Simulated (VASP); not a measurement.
Crystal: CrSbC3.

```xyz
5
Lattice="3.7535 0.0000 0.0000 0.0000 3.7535 0.0000 0.0000 0.0000 3.8006" Properties=species:S:1:pos:R:3 pbc="T T T"
Cr    1.8768    1.8768    1.9573
Sb    0.0000    0.0000    0.0000
C     1.8768    1.8768    3.7056
C     0.0000    1.8768    1.8433
C     1.8768    0.0000    1.8433
```

| Quantity | Value |
| --- | --- |
| Program | VASP 6.6.1 |
| Task | relaxation of cell and atoms |
| Functional | PBE |
| Potentials or basis | VASP PAW PBE potentials, release 64 (Cr_pv, Sb, C) |
| Cutoff | 600 eV |
| k mesh | 4 × 4 × 4 |
| Occupations | gaussian, width 0.1 eV |
| Spin | no spin polarisation |

At the start: pressure 25.1 GPa; volume 10.71 Å³/atom.

Task: How do energy, volume and symmetry change on relaxing?

Result: Over 9 steps the energy falls by 103.9 meV/atom and the volume is 11.97 Å³/atom (+11.8 %); space group P4mm (No. 99, to 0.1 Å) before and after.

The path:
```tsv
step	energy change (eV)	largest force (eV/Å)	pressure (GPa)	volume (Å³)
1	0.0000	2.1529	25.08	53.55
2	-0.0421	0.6247	-16.12	67.61
3	-0.5090	0.1521	-0.54	59.99
4	-0.5093	0.1422	-0.08	59.85
5	-0.5092	0.1330	0.29	59.72
6	-0.5111	0.1424	0.21	59.73
7	-0.5161	0.1254	0.03	59.79
8	-0.5182	0.1688	-0.44	59.91
9	-0.5193	0.0320	-0.21	59.86
```

Final structure:
```xyz
5
Lattice="3.8914 0.0000 0.0000 0.0000 3.8914 0.0000 0.0000 0.0000 3.9527" Properties=species:S:1:pos:R:3 pbc="T T T"
Cr    1.9457    1.9457    2.0528
Sb    0.0000    0.0000    0.0110
C     1.9457    1.9457    3.9146
C     0.0000    1.9457    1.8726
C     1.9457    3.8914    1.8726
```

Caveat: the k points lie up to 0.40 Å⁻¹ apart in the final cell, too coarse for converged energies and pressures of a metal; the run has no spin polarisation.

Cost: the PBE cell relaxation behind this (5 atoms in its input) took 2 min of wall time on one MPI rank of Intel Xeon Platinum 8559C (Emerald Rapids). Command: `mpirun -np 1 vasp_std > vasp.out`. The host was shared, so the time is rough.
